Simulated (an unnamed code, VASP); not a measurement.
CuAu in VASP and in the unnamed code

The input INCAR:

```
SYSTEM = CuAu
PREC = Accurate ; ENCUT = 600
EDIFF = 1E-6 ; ISMEAR = 0
SIGMA = 0.15 ; LREAL = .FALSE.
LASPH = .TRUE. ; NELM = 120
ALGO = Normal ; ISIF = 2
LWAVE = .FALSE. ; LCHARG = .FALSE.
GGA = PS ; NBANDS = 18
GGA_COMPAT = .FALSE.
```

File KPOINTS:

```
regular mesh
0
G
  18 18 14
  0 0 0
```

POSCAR

```
CuAu
1.0
    2.8000000000      0.0000000000      0.0000000000
    0.0000000000      2.8000000000      0.0000000000
    0.0000000000      0.0000000000      3.6700000000
Cu Au
1 1
Direct
    0.5000000000      0.5000000000      0.5000000000
    0.0000000000     -0.1071428571     -0.0817438692
```

Input for the unnamed code:

```yaml
crystal:
  lattice:
    - [2.8, 0.0, 0.0]
    - [0.0, 2.8, 0.0]
    - [0.0, 0.0, 3.67]
  atoms:
    - { symbol: Cu, position: [0.5, 0.5, 0.5] }
    - { symbol: Au, position: [0.0, -0.1071428571, -0.0817438692] }
basis:
  ecutwfc: 420
kpoints:
  mp_grid: { grid: [18, 18, 14] }
hamiltonian:
  xc: pbesol
scf:
  occupations: { method: gaussian, width: 0.15 }
output:
  forces: true
  stress: true
  eigenvalues: true
```

Alike in both runs: task single point; functional PBEsol; k mesh 18 × 18 × 14; occupations gaussian, width 0.15 eV; no spin polarisation.

```csv
,VASP,unnamed code
version,VASP 6.6.1,unnamed code
potentials or method,"VASP PAW PBE potentials, release 64 (Cu, Au)","scalar-relativistic, plane waves, PAW"
plane-wave cutoff (eV),600,420
valence electrons in the cell,22,38
```

|  | VASP | unnamed code | unnamed code less VASP |
| --- | --- | --- | --- |
| gap on the k mesh at the Fermi level (eV) | none | none | - |
| pressure (GPa) | 11.6 | 11.5 | -0.09 |
| traceless stress, the component that is largest in VASP (GPa) | 11.48 | 11.43 | -0.044 |
| rms of the force components (eV/Å) | 1.915 | 1.909 | -0.0054 |

VASP's potentials were made for PBE, not for PBEsol. Atom by atom the forces differ by 0.006 eV/Å (rms over components). A gap of «none» marks a metal or a gap that the smearing closes. VASP's potentials hold 22 valence electrons a cell and the unnamed code's 38, so a difference there can come from the potentials and not from the codes.

Spin-orbit coupling is off throughout.

Cost of the runs:

|  | VASP | unnamed code |
| --- | --- | --- |
| wall time | not given | 60 s |
| run on | 1 core | 1 thread |
| processor | virtual AMD Turin | Arm Neoverse V2 |
| launch command | `mpirun -np 1 vasp_std > vasp.out` | `dft run input.yaml --threads 1 --pin off --max-ram 2560MiB --backend cpu --events-out ev --progress --plain --runs-dir out` |

Each run was timed once on a host shared with other jobs, which can slow it. A run may also have computed things that aren't shown. The unnamed code was a development build. These times show the scale of the cost.
